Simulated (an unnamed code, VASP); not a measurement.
# SiO2: VASP beside the unnamed code

```xyz
18
Lattice="4.2309 0.0000 0.0000 0.0000 4.2309 0.0000 0.0000 0.0000 20.7401" Properties=species:S:1:pos:R:3 pbc="T T T"
Si    0.0000    0.0000    7.2545
Si    2.1154    2.1154    8.1050
Si    0.0000    0.0000    9.8328
Si    2.1154    2.1154   10.9074
Si    0.0000    0.0000   12.6351
Si    2.1154    2.1154   13.4856
O     3.0771    3.0771    6.8635
O     1.1538    1.1538    6.8635
O     3.3641    0.8668    8.3838
O     0.8668    3.3641    8.3838
O     2.9522    2.9522    9.6494
O     1.2787    1.2787    9.6494
O     3.3941    0.8368   11.0908
O     0.8368    3.3941   11.0908
O     2.9822    2.9822   12.3564
O     1.2487    1.2487   12.3564
O     3.2692    0.9617   13.8766
O     0.9617    3.2692   13.8766
```

Alike in both runs: functional PBE; k mesh 4 × 4 × 1; occupations gaussian, width 0.03 eV; no spin polarisation.

The unnamed code relaxed the structure, and its values are those at the end. VASP's run is a single point on that final structure, the one shown.

```csv
,VASP,unnamed code
version,VASP 6.6.1,unnamed code
potentials or method,"VASP PAW PBE potentials, release 64 (Si, O), cutoff 520 eV","scalar-relativistic, plane waves, PAW"
valence electrons in the cell,96,96
```

The unnamed code gave:

| Property | Result |
| --- | --- |
| gap on the k mesh at the Fermi level (eV) | 2.46 |
| least direct gap on the mesh (eV) | 2.46 |
| rms of the force components (eV/Å) | 0.007 |

Estimate VASP's values.

gap on the k mesh at the Fermi level (eV): 2.43; least direct gap on the mesh (eV): 2.43; rms of the force components (eV/Å): 0.025.

How long it took:

|  | VASP | unnamed code |
| --- | --- | --- |
| wall time | not given | 17 s |
| run on | 1 core | 8 threads |
| processor | Intel Xeon Platinum 8488C (Sapphire Rapids) | Intel Xeon 6975P-C (Granite Rapids) |
| launch command | `mpirun -np 1 vasp_std > vasp.out` | `dft run input.yaml --threads 8 --pin off --max-ram 20480MiB --backend cpu --events-out ev --progress --plain --runs-dir out` |

Each run was timed once on a shared host, so it is rough. The unnamed code's time covers its whole relaxation, of 6 steps. The unnamed code was a development build. These times show the scale of the cost.
